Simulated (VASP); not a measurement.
# Cs (Fm-3m) in VASP: notebook, part 2 of 2

VASP 6.6.1. The steps go on from the part before.

**3. Single point, PBEsol**

This run uses another cell than the first one, of 108.73 Å³/atom.

INCAR

```
SYSTEM = Cs
  ALGO = Normal
  EDIFF = 1E-6
  ENCUT = 500
  GGA = PS
  GGA_COMPAT = .False.
  ISIF = 2
  ISMEAR = 0
  LASPH = .True.
  LCHARG = .False.
  LREAL = .False.
  LWAVE = .False.
  NBANDS = 10
  NELM = 120
  PREC = Accurate
  SIGMA = 0.1
```

KPOINTS

```
k-points
0
Gamma
  12 12 12
  0 0 0
```

POSCAR

```
Cs
1.0
    0.0000000000      3.7882795112      3.7882795112
    3.7882795112      0.0000000000      3.7882795112
    3.7882795112      3.7882795112      0.0000000000
Cs
1
Direct
    0.0000000000      0.0000000000      0.0000000000
```

Potentials or basis: VASP PAW PBE potentials, release 64 (Cs_sv).

Launch:

```console
> cat potpaw_PBE.64/Cs_sv/POTCAR > POTCAR
> mpirun -np 1 vasp_std > vasp.out
```

Wall time 37 s (1 thread of Intel Xeon 8481C, shared host); peak memory 0.27 GiB.

Results (log left out):

| Quantity | Value |
| --- | --- |
| Free energy | -0.9455 eV |
| Pressure | 0.0 GPa |
| Band gap on the k mesh | zero (an odd number of electrons rules out a gap without spin polarisation) |

Levels at points of the mesh, in eV from the Fermi level:
```csv
k point,band 2,band 3,band 4,band 5,band 6,band 7,band 8,band 9
"(0.00, 0.00, 0.00)",-10.51,-10.51,-10.51,-1.73,2.50,2.50,2.50,3.65
"(0.50, 0.00, 0.00)",-10.67,-10.53,-10.53,-0.04,0.83,2.35,2.35,4.51
"(0.50, 0.50, 0.00)",-10.66,-10.57,-10.57,0.24,1.02,1.53,4.19,4.19
```

Caveat: the PAW data sets were made with another functional, which shifts forces and pressure a little; spin-orbit coupling is left out, which moves the levels of the heavy elements.

**4. Single point, PBEsol**

This run uses another cell than the first one, of 76.48 Å³/atom.

INCAR

```
PREC = Accurate ; ENCUT = 500
EDIFF = 1E-6 ; ISMEAR = 0
SIGMA = 0.1 ; LREAL = False
LASPH = True ; NELM = 120
ALGO = Normal ; ISIF = 2
LWAVE = False ; LCHARG = False
GGA = PS ; NBANDS = 10
GGA_COMPAT = False
```

KPOINTS

```
Automatic mesh
0
Gamma
  12 12 12
```

POSCAR

```
Cs
1.0
    0.0000000000      3.3690753014      3.3690753014
    3.3690753014      0.0000000000      3.3690753014
    3.3690753014      3.3690753014      0.0000000000
Cs
1
Direct
    0.0000000000      0.0000000000      0.0000000000
```

Potentials or basis: VASP PAW PBE potentials, release 64 (Cs_sv).

Launch:

```console
> cat potpaw_PBE.64/Cs_sv/POTCAR > POTCAR
> mpirun -np 1 vasp_std > vasp.out
```

OUTCAR:

```text
PREC = Accurate
   ENCUT = 500
   EDIFF = 1E-6
   ISMEAR = 0
   LREAL = False
   LASPH = True
   NELM = 120
   ISIF = 2
   GGA = PS

 ion  position               nearest neighbor table
   1  0.000  0.000  0.000-

  LATTYP: Found a face centered cubic cell.
 ALAT       =     6.7381506028

  Lattice vectors:

 A1 = (   0.0000000000,   3.3690753014,   3.3690753014)
 A2 = (   3.3690753014,   0.0000000000,   3.3690753014)
 A3 = (   3.3690753014,   3.3690753014,   0.0000000000)

Analysis of symmetry for initial positions (statically):
=====================================================================
 Subroutine PRICEL returns:
 Original cell was already a primitive cell.

 Routine SETGRP: Setting up the symmetry group for a
 face centered cubic supercell.

 Subroutine GETGRP returns: Found 48 space group operations
 (whereof 48 operations were pure point group operations)
 out of a pool of 48 trial point group operations.

The static configuration has the point symmetry O_h .

Analysis of symmetry for dynamics (positions and initial velocities):
=====================================================================
[... 165 lines left out ...]
      1     -22.1054      2.00000
      2      -8.6848      2.00000
      3      -8.6848      2.00000
      4      -8.6848      2.00000
      5      -0.4899      2.00000
      6       4.2389      0.00000
      7       4.2389      0.00000
      8       4.2389      0.00000
      9       5.8377      0.00000
     10       5.8377      0.00000
[... 287 lines left out ...]
 k-point    24 :      -0.4167    0.1667    0.0000
  band No.  band energies     occupation
      1     -22.0620      2.00000
      2      -9.1454      2.00000
      3      -8.8436      2.00000
      4      -8.7671      2.00000
      5       1.7631      0.01109
      6       2.7034      0.00000
      7       3.5763      0.00000
      8       4.3702      0.00000
      9       6.6188      0.00000
     10       6.8582      0.00000

 [... further k-points ...]

------------------------ aborting loop because EDIFF is reached ----------------------------------------

  FORCE on cell =-STRESS in cart. coord.  units (eV):
  Direction    XX          YY          ZZ          XY          YZ          ZX
  --------------------------------------------------------------------------------------
  -------------------------------------------------------------------------------------
  Total        0.5600934      0.5600934      0.5600934      0.0000000     -0.0000000      0.0000000
  in kB       11.7329957     11.7329957     11.7329957      0.0000000     -0.0000000      0.0000000
  external PRESSURE =      11.7329957 kB  Pullay stress =       0.0000000 kB

 VOLUME and BASIS-vectors are now :
 -----------------------------------------------------------------------------
  energy-cutoff  :      500.00
  volume of cell :       76.48
      direct lattice vectors                 reciprocal lattice vectors
     0.000000000  3.369075301  3.369075301    -0.148408675  0.148408675  0.148408675
     3.369075301  0.000000000  3.369075301     0.148408675 -0.148408675  0.148408675
     3.369075301  3.369075301  0.000000000     0.148408675  0.148408675 -0.148408675

 POSITION                                       TOTAL-FORCE (eV/Angst)
 -----------------------------------------------------------------------------------
      0.00000      0.00000      0.00000        -0.000000     -0.000000     -0.000000
 -----------------------------------------------------------------------------------
    total drift:                               -0.000000      0.000000      0.000000

  FREE ENERGIE OF THE ION-ELECTRON SYSTEM (eV)
  ---------------------------------------------------
  free  energy   TOTEN  =        -0.8445540274 eV

  energy  without entropy=       -0.8359487336  energy(sigma->0) =       -0.84025138
```

stdout:

```text
POSCAR found type information on POSCAR Cs
 POSCAR found :  1 types and       1 ions
 scaLAPACK will be used
 -----------------------------------------------------------------------------
|                                                                             |
|                                                                             |
|     You enforced a specific xc type in the INCAR file but a different       |
|     I HOPE YOU KNOW WHAT YOU ARE DOING!                                     |
|                                                                             |
 -----------------------------------------------------------------------------

 LDA part: xc-table for (Slater+PW92), standard interpolation
 POSCAR, INCAR and KPOINTS ok, starting setup
 FFT: planning ... GRIDC
 FFT: planning ... GRID_SOFT
 FFT: planning ... GRID
 WAVECAR not read
 entering main loop
```

Run time: 19 s. Hardware: 1 thread of Intel Xeon 8481C, shared host; peak memory 0.22 GiB.

Results:

```yaml
Free_energy: -0.8446 eV
Pressure: 1.2 GPa
Band_gap_on_the_k_mesh: zero (an odd number of electrons rules out a gap without spin polarisation)
```

Levels at points of the mesh, in eV from the Fermi level:
```
           k point  band 3  band 4  band 5  band 6  band 7  band 8
(0.00, 0.00, 0.00)  -10.27  -10.27   -2.07    2.66    2.66    2.66
(0.50, 0.00, 0.00)  -10.33  -10.33   -0.22    1.40    2.45    2.45
(0.50, 0.50, 0.00)  -10.45  -10.45   -0.14    0.70    2.39    5.45
```

Caveat: the PAW data sets were made with another functional, which shifts forces and pressure a little; spin-orbit coupling is left out, which moves the levels of the heavy elements.

**5. The runs side by side**

```csv
cell,k mesh,gap on the mesh (eV),pressure (GPa)
"a = 4.517 Å, angles 60.0°, 1 atom",10 × 10 × 10,none,2.0
"a = 5.357 Å, angles 60.0°, 1 atom",12 × 12 × 12,none,0.0
"a = 4.765 Å, angles 60.0°, 1 atom",12 × 12 × 12,none,1.2
```

Alike in all rows: task single point; level PBEsol; potentials or basis VASP PAW PBE potentials, release 64 (Cs_sv); no spin polarisation; cutoff (eV) 500; smearing gaussian 0.1 eV.

Caveats: the PAW data sets were made with another functional, which shifts forces and pressure a little; spin-orbit coupling is left out, which moves the levels of the heavy elements.

Total energies depend on the potentials used, so only differences within one code and one set of settings carry meaning.
